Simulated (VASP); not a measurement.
# Si2Br (Fd-3m) in VASP: further runs

Aim: see how the results for Si2Br move with the level of theory and the settings. Levels: LDA, PBE. Tasks: single point, relaxation of cell and atoms.

Program: VASP 6.6.1. These are calculated values, not measurements. Logs are shortened: lines on timing, memory, paths and dates and some standing lists are left out, and cuts for length are marked.

## 1. The cell of the first run

The structure is cubic, space group Fd-3m (No. 227). The conventional cell has a = 7.746 Å, b = 7.746 Å, c = 7.746 Å, α = 90.00°, β = 90.00°, γ = 90.00°. Si (site symmetry -3m) has 6 Si at 2.74 Å and 6 Br at 3.21 Å within 3.6 Å. Br (site symmetry -43m) has 12 Si at 3.21 Å and 4 Br at 3.35 Å within 4.2 Å.

## 2. Single point, LDA

INCAR

```
SYSTEM = Si2Br
PREC = Accurate ; ENCUT = 500
EDIFF = 1E-6 ; ISMEAR = 0
SIGMA = 0.1 ; LREAL = .False.
LASPH = .True. ; NELM = 120
ALGO = Normal ; ISIF = 2
LWAVE = .False. ; LCHARG = .False.
GGA = CA ; NBANDS = 24
GGA_COMPAT = .False.
```

KPOINTS

```
Automatic mesh
0
Gamma
  8 8 8
  0 0 0
```

POSCAR

```
Si2Br
1.0
    0.0000000000      3.8728948452      3.8728948452
    3.8728948452      0.0000000000      3.8728948452
    3.8728948452      3.8728948452      0.0000000000
Si Br
4 2
Direct
    0.6250000000      0.6250000000      0.1250000000
    0.6250000000      0.1250000000      0.6250000000
    0.6250000000      0.6250000000      0.6250000000
    0.1250000000      0.6250000000      0.6250000000
    0.2500000000      0.2500000000      0.2500000000
    0.0000000000      0.0000000000      0.0000000000
```

Potentials or basis: VASP PAW LDA potentials, release 64 (Si, Br).

On the command line:

```
> cat potpaw_LDA.64/Si/POTCAR potpaw_LDA.64/Br/POTCAR > POTCAR
> mpirun -np 1 vasp_std > vasp.out
```

OUTCAR:

```text
SYSTEM = Si2Br
   PREC = Accurate
   ENCUT = 500
   EDIFF = 1E-6
   ISMEAR = 0
   LREAL = .False.
   LASPH = .True.
   NELM = 120
   ISIF = 2
   GGA = CA

 ion  position               nearest neighbor table
   1  0.625  0.625  0.125-   3 2.74   2 2.74   3 2.74   4 2.74   2 2.74   4 2.74
   2  0.625  0.125  0.625-   3 2.74   1 2.74   1 2.74   3 2.74   4 2.74   4 2.74
   3  0.625  0.625  0.625-   1 2.74   2 2.74   4 2.74   1 2.74   2 2.74   4 2.74
   4  0.125  0.625  0.625-   3 2.74   1 2.74   2 2.74   1 2.74   2 2.74   3 2.74
   5  0.250  0.250  0.250-
   6  0.000  0.000  0.000-

  LATTYP: Found a face centered cubic cell.
 ALAT       =     7.7457896904

  Lattice vectors:

 A1 = (   0.0000000000,   3.8728948452,   3.8728948452)
 A2 = (   3.8728948452,   0.0000000000,   3.8728948452)
 A3 = (   3.8728948452,   3.8728948452,   0.0000000000)

Analysis of symmetry for initial positions (statically):
=====================================================================
 Subroutine PRICEL returns:
 Original cell was already a primitive cell.

 Routine SETGRP: Setting up the symmetry group for a
 face centered cubic supercell.

 Subroutine GETGRP returns: Found 48 space group operations
 (whereof 24 operations were pure point group operations)
 out of a pool of 48 trial point group operations.

The static configuration has the point symmetry T_d .
 The point group associated with its full space group is O_h .

Analysis of symmetry for dynamics (positions and initial velocities):
=====================================================================
 Subroutine PRICEL returns:
 Original cell was already a primitive cell.

 Routine SETGRP: Setting up the symmetry group for a
 face centered cubic supercell.

 Subroutine GETGRP returns: Found 48 space group operations
 (whereof 24 operations were pure point group operations)
 out of a pool of 48 trial point group operations.

The dynamic configuration has the point symmetry T_d .
 The point group associated with its full space group is O_h .

 Subroutine INISYM returns: Found 48 space group operations
 (whereof 24 operations are pure point group operations),
 and found     1 'primitive' translations

----------------------------------------------------------------------------------------

                                     Primitive cell

  volume of cell :     116.1815

  direct lattice vectors                    reciprocal lattice vectors
     0.000000000  3.872894845  3.872894845    -0.129102395  0.129102395  0.129102395
     3.872894845  0.000000000  3.872894845     0.129102395 -0.129102395  0.129102395
     3.872894845  3.872894845  0.000000000     0.129102395  0.129102395 -0.129102395

  length of vectors
     5.477100416  5.477100416  5.477100416     0.223611907  0.223611907  0.223611907

  position of ions in fractional coordinates (direct lattice)
     0.625000000  0.625000000  0.125000000
     0.625000000  0.125000000  0.625000000
     0.625000000  0.625000000  0.625000000
     0.125000000  0.625000000  0.625000000
     0.250000000  0.250000000  0.250000000
     0.000000000  0.000000000  0.000000000

  ion indices of the primitive-cell ions
   primitive index   ion index
                 1           1
                 2           2
                 3           3
                 4           4
                 5           5
                 6           6

----------------------------------------------------------------------------------------

 KPOINTS: Automatic mesh

Automatic generation of k-mesh.
 Grid dimensions read from file:
 generate k-points for:    8    8    8

 Generating k-lattice:

  Cartesian coordinates                     Fractional coordinates (reciprocal lattice)
    -0.016137799  0.016137799  0.016137799     0.125000000  0.000000000  0.000000000
     0.016137799 -0.016137799  0.016137799     0.000000000  0.125000000  0.000000000
     0.016137799  0.016137799 -0.016137799     0.000000000  0.000000000  0.125000000

  Length of vectors
     0.027951488  0.027951488  0.027951488

  Shift w.r.t. Gamma in fractional coordinates (k-lattice)
     0.000000000  0.000000000  0.000000000

 Subroutine IBZKPT returns following result:
 ===========================================

 Found     29 irreducible k-points:

 Following reciprocal coordinates:
            Coordinates               Weight
  0.000000  0.000000  0.000000      1.000000
  0.125000  0.000000  0.000000      8.000000
  0.250000  0.000000  0.000000      8.000000
  0.375000  0.000000  0.000000      8.000000
  0.500000  0.000000  0.000000      4.000000
  0.125000  0.125000  0.000000      6.000000
[... 16 lines left out ...]
  0.500000  0.250000  0.125000     48.000000
 -0.375000  0.250000  0.125000     24.000000
 [... further k-points ...]
   k-points           NKPTS =     29   k-points in BZ     NKDIM =     29   number of bands    NBANDS=     24
   number of dos      NEDOS =    301   number of ions     NIONS =      6
   total plane-waves  NPLWV =  64000
   dimension x,y,z NGX =    40 NGY =   40 NGZ =   40
   dimension x,y,z NGXF=    80 NGYF=   80 NGZF=   80
   ions per type =               4   2
   NGX,Y,Z   is equivalent  to a cutoff of  12.14, 12.14, 12.14 a.u.
   NGXF,Y,Z  is equivalent  to a cutoff of  24.28, 24.28, 24.28 a.u.
 SYSTEM =  Si2Br
   PREC   = accura    normal or accurate (medium, high low for compatibility)
   ISTART =      0    job   : 0-new  1-cont  2-samecut
   ICHARG =      2    charge: 1-file 2-atom 10-const
   ISPIN  =      1    spin polarized calculation?
   LNONCOLLINEAR =      F non collinear calculations
   LSORBIT =      F    spin-orbit coupling
   LASPH  =      T    aspherical Exc in radial PAW
   ENCUT  =  500.0 eV  36.75 Ry    6.06 a.u.   9.99  9.99  9.99*2*pi/ulx,y,z
   NELM   =    120;   NELMIN=  2; NELMDL= -5     # of ELM steps
   EDIFF  = 0.1E-05   stopping-criterion for ELM
   LREAL  =      F    real-space projection
   EDIFFG = 0.1E-04   stopping-criterion for IOM
   NSW    =      0    number of steps for IOM
   IBRION =     -1    ionic relax: 0-MD 1-quasi-New 2-CG
   NFREE  =      0    steps in history (QN), initial steepest desc. (CG)
   ISIF   =      2    stress and relaxation
   ISYM   =      2    0-nonsym 1-usesym 2-fastsym
   POTIM  = 0.5000    time-step for ionic-motion
   TEBEG  =    0.0;   TEEND  =   0.0 temperature during run
   PSTRESS=    0.0 pullay stress
   NELECT =      30.0000    total number of electrons
   NUPDOWN=      -1.0000    fix difference up-down
   EMIN   =  10.00;   EMAX   =-10.00  energy-range for DOS
   EFERMI =   0.00;   METHOD = LEGACY
   ISMEAR =     0;   SIGMA  =   0.10  broadening in eV -4-tet -1-fermi 0-gaus
   EFERMI_NEDOS =   21; number of points for ismear=-14 and -15
   IALGO  =     38    algorithm
   IMIX   =      4    mixing-type and parameters
     AMIX     =   0.40;   BMIX     =  1.00
     AMIX_MAG =   1.60;   BMIX_MAG =  1.00
  volume/ion in A,a.u.               =      19.36       130.67
  Fermi-wavevector in a.u.,A,eV,Ry     =   1.042484  1.970010 14.786453  1.086774
  Thomas-Fermi vector in A             =   2.177152
   LORBIT       =      0    0 simple, 1 ext, 2 COOP (PROOUT), +10 PAW based schemes
   GGA     = CA    functional components
   LHFCALC =     F    Hartree Fock is set to
   AEXX    =    0.0000 exact exchange contribution
   IVDW    =     0    specifies the selected vdW correction
   LEPSILON=     F    determine dielectric tensor
   LRPA    =     F    only Hartree local field effects (RPA)
 non-spin polarized calculation
 Gauss-broadening in eV      SIGMA  =   0.10
  energy-cutoff  :      500.00
  volume of cell :      116.18
 maximum number of plane-waves:      2996
   NGX = 19   NGY = 19   NGZ = 19

 number of electron      29.9999998 magnetization

 Free energy of the ion-electron system (eV)
  ---------------------------------------------------
  ext. energy  EPLUGINS =         0.00000000
  ---------------------------------------------------
  free energy    TOTEN  =       -24.78568792 eV

  energy without entropy =      -24.75485839  energy(sigma->0) =      -24.77027316

 E-fermi :   6.2336     XC(G=0): -10.3968

 val. band max:        6.2320492781   @ k =  -0.2500   0.1250   0.0000
 cond. band min:       6.2341308426   @ k =   0.5000   0.3750   0.1250
 fundamental gap:      0.0020815645
 Fermi energy:         6.2336402024

 k-point     1 :       0.0000    0.0000    0.0000
  band No.  band energies     occupation
      1      -9.8541      2.00000
      2      -8.4551      2.00000
      3      -4.0263      2.00000
      4       0.6908      2.00000
      5       0.8758      2.00000
      6       0.8758      2.00000
[... 16 lines left out ...]
     23      14.3362      0.00000
     24      14.3466      0.00000

 k-point     2 :       0.1250    0.0000    0.0000
  band No.  band energies     occupation
      1      -9.8075      2.00000
      2      -8.4926      2.00000
      3      -4.0537      2.00000
      4      -0.2794      2.00000
      5       0.6293      2.00000
      6       0.6293      2.00000
[... 16 lines left out ...]
     23      13.6102      0.00000
     24      14.4182      0.00000

 k-point     3 :       0.2500    0.0000    0.0000
  band No.  band energies     occupation
      1      -9.6807      2.00000
      2      -8.5955      2.00000
      3      -4.1353      2.00000
      4      -1.1703      2.00000
      5       0.4071      2.00000
      6       0.4071      2.00000
[... 16 lines left out ...]
     23      12.6515      0.00000
     24      13.9934      0.00000
[... 514 lines left out ...]
 k-point    23 :       0.5000    0.2500    0.1250
  band No.  band energies     occupation
      1      -9.4216      2.00000
      2      -8.8098      2.00000
      3      -4.1156      2.00000
      4      -2.3428      2.00000
      5      -0.2881      2.00000
      6      -0.0118      2.00000
[... 16 lines left out ...]
     23      11.8368      0.00000
     24      12.5090      0.00000

 k-point    24 :      -0.3750    0.2500    0.1250
  band No.  band energies     occupation
      1      -9.3347      2.00000
      2      -8.8857      2.00000
      3      -4.1168      2.00000
      4      -2.5615      2.00000
      5      -0.2558      2.00000
      6      -0.0458      2.00000
[... 16 lines left out ...]
     23      11.8120      0.00000
     24      12.2774      0.00000

 [... further k-points ...]

------------------------ aborting loop because EDIFF is reached ----------------------------------------

  FORCE on cell =-STRESS in cart. coord.  units (eV):
  Direction    XX          YY          ZZ          XY          YZ          ZX
  --------------------------------------------------------------------------------------
  -------------------------------------------------------------------------------------
  Total       -2.7805025     -2.7805025     -2.7805025      0.0000000     -0.0000000      0.0000000
  in kB      -38.3439423    -38.3439423    -38.3439423      0.0000000     -0.0000000      0.0000000
  external PRESSURE =     -38.3439423 kB  Pullay stress =       0.0000000 kB

 VOLUME and BASIS-vectors are now :
 -----------------------------------------------------------------------------
  energy-cutoff  :      500.00
  volume of cell :      116.18
      direct lattice vectors                 reciprocal lattice vectors
     0.000000000  3.872894845  3.872894845    -0.129102395  0.129102395  0.129102395
     3.872894845  0.000000000  3.872894845     0.129102395 -0.129102395  0.129102395
     3.872894845  3.872894845  0.000000000     0.129102395  0.129102395 -0.129102395

 POSITION                                       TOTAL-FORCE (eV/Angst)
 -----------------------------------------------------------------------------------
      2.90467      2.90467      4.84112         0.000000     -0.000000     -0.000000
      2.90467      4.84112      2.90467         0.000000     -0.000000     -0.000000
      4.84112      4.84112      4.84112         0.000000     -0.000000     -0.000000
      4.84112      2.90467      2.90467         0.000000     -0.000000     -0.000000
      1.93645      1.93645      1.93645        -0.000000     -0.000000     -0.000000
      0.00000      0.00000      0.00000         0.000000      0.000000      0.000000
 -----------------------------------------------------------------------------------
    total drift:                               -0.000000     -0.000000      0.000000

  FREE ENERGIE OF THE ION-ELECTRON SYSTEM (eV)
  ---------------------------------------------------
  free  energy   TOTEN  =       -24.7856879224 eV

  energy  without entropy=      -24.7548583897  energy(sigma->0) =      -24.77027316
```

It took 65 s on 1 thread of Intel Xeon 8481C, shared host; peak memory 0.22 GiB.

Results:

```
Free energy            : -24.7857 eV
Pressure               : -3.8 GPa
Band gap on the k mesh : zero (bands 15 and 16 overlap by 1.32 eV)
```

Caveat: the cell stands under tension.

## 3. Relaxation of cell and atoms, PBE

This run uses another cell than the first one, of 21.07 Å³/atom.

INCAR

```
PREC = Accurate ; ENCUT = 500
EDIFF = 1E-7 ; ISMEAR = 0
SIGMA = 0.1 ; LREAL = False
LASPH = True ; NELM = 120
ALGO = Normal ; ISIF = 3
LWAVE = False ; LCHARG = False
GGA = PE ; IBRION = 2
NSW = 90 ; EDIFFG = -0.04
GGA_COMPAT = False ; NELMIN = 4
```

KPOINTS

```
regular mesh
0
Gamma
  4 4 4
```

POSCAR

```
Si2Br
1.0
    0.0000000000      3.9836088500      3.9836088500
    3.9836088500      0.0000000000      3.9836088500
    3.9836088500      3.9836088500      0.0000000000
Si Br
4 2
Direct
    0.1250000000      0.1250000000      0.6250000000
    0.1250000000      0.6250000000      0.1250000000
    0.1250000000      0.1250000000      0.1250000000
    0.6250000000      0.1250000000      0.1250000000
    0.7500000000      0.7500000000      0.7500000000
    0.5000000000      0.5000000000      0.5000000000
```

Potentials or basis: VASP PAW PBE potentials, release 64 (Si, Br).

On the command line:

```
> cat potpaw_PBE.64/Si/POTCAR potpaw_PBE.64/Br/POTCAR > POTCAR
> mpirun -np 1 vasp_std > vasp.out
```

It took 62 s on 1 thread of Intel Xeon (Emerald Rapids), shared host; peak memory 0.26 GiB.

It converged, with:

```yaml
Free_energy: -21.1440 eV
Relaxed_volume: 19.30 Å³/atom
Relaxed_cell: a = 5.471 Å, b = 5.471 Å, c = 5.471 Å, α = 60.00°, β = 60.00°, γ = 60.00°
Space_group_after_relaxing_to_0.1_Å: Fd-3m (No. 227)
Energy_gained_by_relaxing: 24.5 meV/atom
Ionic_steps: 3
Pressure_after_relaxing: 0.0 GPa
Band_gap_on_the_k_mesh: zero (bands 15 and 16 overlap by 1.32 eV)
```

Step by step:
| step | energy change (eV) | largest force (eV/Å) | pressure (GPa) | volume (Å³) |
| --- | --- | --- | --- | --- |
| 1 | 0.0000 | 0.0000 | -4.08 | 126.43 |
| 2 | -0.1453 | 0.0000 | -0.53 | 116.88 |
| 3 | -0.1472 | 0.0000 | -0.02 | 115.78 |

Final structure:
```
CELL_PARAMETERS angstrom
0.00000 3.86847 3.86847
3.86847 0.00000 3.86847
3.86847 3.86847 0.00000
ATOMIC_POSITIONS crystal
Si 0.12500 0.12500 0.62500
Si 0.12500 0.62500 0.12500
Si 0.12500 0.12500 0.12500
Si 0.62500 0.12500 0.12500
Br 0.75000 0.75000 0.75000
Br 0.50000 0.50000 0.50000
```

Levels at points of the mesh, in eV from the Fermi level:
```csv
k point,band 12,band 13,band 14,band 15,band 16,band 17,band 18,band 19
"(0.00, 0.00, 0.00)",-4.03,-4.03,-1.47,-1.47,0.54,0.54,0.54,4.76
"(0.50, 0.00, 0.00)",-2.56,-1.36,-0.66,-0.66,1.34,1.81,1.81,2.58
"(0.50, 0.50, 0.00)",-2.42,-1.31,-1.31,0.68,0.68,0.74,0.74,1.34
```

The gap in the log of VASP goes by the Fermi energy; the results here count the filled bands.